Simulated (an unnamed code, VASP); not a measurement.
**MgCd3O4 in VASP and in the unnamed code**

```
Mg Cd O
1.0
     3.30768    0.00000    0.00000
     0.00000    3.30768    0.00000
     0.00000    0.00000    9.33048
Mg Cd O
1 3 4
Cartesian
  0.0000 0.0000 4.6652
  0.0000 0.0000 0.0000
  1.6538 1.6538 2.3951
  1.6538 1.6538 6.9353
  0.0000 0.0000 2.4983
  1.6538 1.6538 4.6652
  0.0000 0.0000 6.8322
  1.6538 1.6538 0.0000
```

Alike in both runs: functional PBE; k mesh 12 × 12 × 4; occupations gaussian, width 0.1 eV; no spin polarisation.

The unnamed code relaxed the structure, and its values are those at the end. VASP's run is a single point on that final structure, the one shown.

```csv
,VASP,unnamed code
version,VASP 6.6.1,unnamed code
potentials or method,"VASP PAW PBE potentials, release 64 (Mg_sv, Cd_sv_GW, O)","scalar-relativistic, plane waves, PAW"
plane-wave cutoff (eV),840,420
valence electrons in the cell,94,94
```

VASP gave:

```
gap on the k mesh at the Fermi level (eV) : none
pressure (GPa)                            : -0.2
rms of the force components (eV/Å)        : 0.003
```

Question: What did the unnamed code give for the same quantities?

Answer: gap on the k mesh at the Fermi level (eV): none; pressure (GPa): 0.0; rms of the force components (eV/Å): 0.001.

A gap of «none» marks a metal or a gap that the smearing closes. With one functional, cell and mesh, what is left measures potentials, basis and numerics.

Cost of the runs:

- unnamed code: 193 s of wall time on 1 thread of an Intel Xeon at 2.5 GHz (Skylake/Cascade Lake), started by `dft run input.yaml --threads 1 --pin off --max-ram 2560MiB --backend cpu --events-out ev --progress --plain --runs-dir out`.

Each time is that of a single run on a shared host, so it is rough. The unnamed code's time covers its whole relaxation, of 4 steps. The unnamed code was a development build. These times show the scale of the cost.
